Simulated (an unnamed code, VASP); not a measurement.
Se: VASP beside the unnamed code

The input INCAR:

```
SYSTEM = Se
PREC = Accurate ; ENCUT = 600
EDIFF = 1E-7 ; ISMEAR = -1
SIGMA = 0.05 ; LREAL = .False.
LASPH = .True. ; NELM = 80
ALGO = Normal ; ISIF = 3
LWAVE = .False. ; LCHARG = .False.
GGA = RE ; IBRION = 2
NSW = 60 ; EDIFFG = -0.01
```

File KPOINTS:

```
Automatic mesh
0
Gamma
  7 7 6
  0 0 0
```

POSCAR

```
Se
1.0
    4.3662000000      0.0000000000      0.0000000000
   -2.1831000000      3.7812401180      0.0000000000
    0.0000000000      0.0000000000      4.9536000000
Se
3
Direct
    0.7746000000      0.7746000000      0.0000000000
    0.0000000000      0.2254000000      0.6666666667
    0.2254000000      0.0000000000      0.3333333333
```

input.yaml

```yaml
crystal:
  lattice:
    - [4.3662, 0.0, 0.0]
    - [-2.1831, 3.781240118, 0.0]
    - [0.0, 0.0, 4.9536]
  atoms:
    - { symbol: Se, position: [0.7746, 0.7746, 0.0] }
    - { symbol: Se, position: [0.0, 0.2254, 0.6666666667] }
    - { symbol: Se, position: [0.2254, 0.0, 0.3333333333] }
hamiltonian:
  xc: revpbe
  pseudopotentials: { kind: paw }
kpoints:
  mp_grid: { grid: [7, 7, 6] }
scf:
  occupations: { method: fermi_dirac, width: 0.05 }
output:
  forces: true
  stress: true
relax:
  f_tol: 0.01
  max_steps: 40
  cell: { stress_tol: 0.05 }
```

Alike in both runs: task relaxation of cell and atoms; functional revPBE; k mesh 7 × 7 × 6; occupations fermi-dirac, width 0.05 eV; no spin polarisation.

|  | VASP | unnamed code |
| --- | --- | --- |
| version | VASP 6.6.1 | unnamed code |
| potentials or method | VASP PAW PBE potentials, release 64 (Se) | unnamed-code PAW |
| plane-wave cutoff (eV) | 600 | 420 |
| valence electrons in the cell | 18 | 48 |

VASP gave:

```
relaxed volume (Å³/atom)                                        : 55.82
relaxed length of the cell vector where the two differ most in proportion (Å) : 6.223
```

Q: Estimate the unnamed code's values.

A: Relaxed volume (Å³/atom): 58.54; relaxed length of the cell vector where the two differ most in proportion (Å): 6.372.

VASP's potentials were made for PBE, not for revPBE. VASP's potentials hold 18 valence electrons a cell and the unnamed code's 48, so a difference there can come from the potentials and not from the codes.

Noted on VASP's run: the volume moved by over 15 %. Noted on the unnamed code's run: the volume moved by over 15 %; odd divisions of the mesh miss points on the zone boundary, where band edges often lie, so the gap on the mesh can be too wide; the plane-wave basis is chosen anew once the cell has moved, so the energies of steps on either side of that aren't comparable.

How long it took:

- unnamed code: 227 s of wall time on 2 threads of an Intel Xeon at 2.5 GHz (Skylake/Cascade Lake), started by `dft run input.yaml --threads 2 --pin off --max-ram 5632MiB --backend cpu --events-out ev --progress --plain --runs-dir out`.

Each time is that of a single run on a shared host, so it is rough. The unnamed code's time covers its whole relaxation, of 23 steps. The unnamed code was a development build. These times show the scale of the cost.
